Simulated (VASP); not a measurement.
Set up this calculation in VASP 6.6.1, as the native input.

```yaml
Task: single point
Functional: PBE
Potentials_or_basis: VASP PAW PBE potentials, release 64 (Si)
Cutoff: 520 eV
k_mesh: 15 × 15 × 1
Occupations: gaussian, width 0.1 eV
Spin: no spin polarisation
Dipole_correction: yes
Further_INCAR_settings: ALGO = Normal; EDIFF = 1e-07; NBANDS = 11
```

The structure of Si lies in POSCAR:

```
Si
1.0
    3.7674649302      0.0000000000      0.0000000000
   -1.8837324651      3.2627203374      0.0000000000
    0.0000000000      0.0000000000     28.0000000000
Si
2
Direct
    0.3333333333      0.6666666667      0.5079285714
    0.6666666667      0.3333333333      0.4920714286
```

These files were run (other wordings do the same):

INCAR

```
SYSTEM = Si
PREC = Accurate ; ENCUT = 520
EDIFF = 1E-7 ; ISMEAR = 0
SIGMA = 0.1 ; LREAL = .FALSE.
LASPH = .TRUE. ; NELM = 80
ALGO = Normal ; ISIF = 2
LWAVE = .FALSE. ; LCHARG = .FALSE.
LDIPOL = .TRUE. ; IDIPOL = 3
DIPOL = 0.5 0.5 0.500 ; GGA = PE
NBANDS = 11
```

KPOINTS

```
regular mesh
0
G
  15 15 1
  0 0 0
```

Potentials or basis: VASP PAW PBE potentials, release 64 (Si).

Launch:

```sh
$ cat potpaw_PBE.64/Si/POTCAR > POTCAR
$ mpirun -np 1 vasp_std > vasp.out
```

It gave:

```yaml
Largest_force: 0.236 eV/Å
Band_gap_on_the_k_mesh: zero (filled and empty bands touch)
```

Wall time 3.5 min on 1 thread of AMD EPYC 7R43 64-Core Processor (Zen 3), on a shared host, peak memory 0.37 GiB.
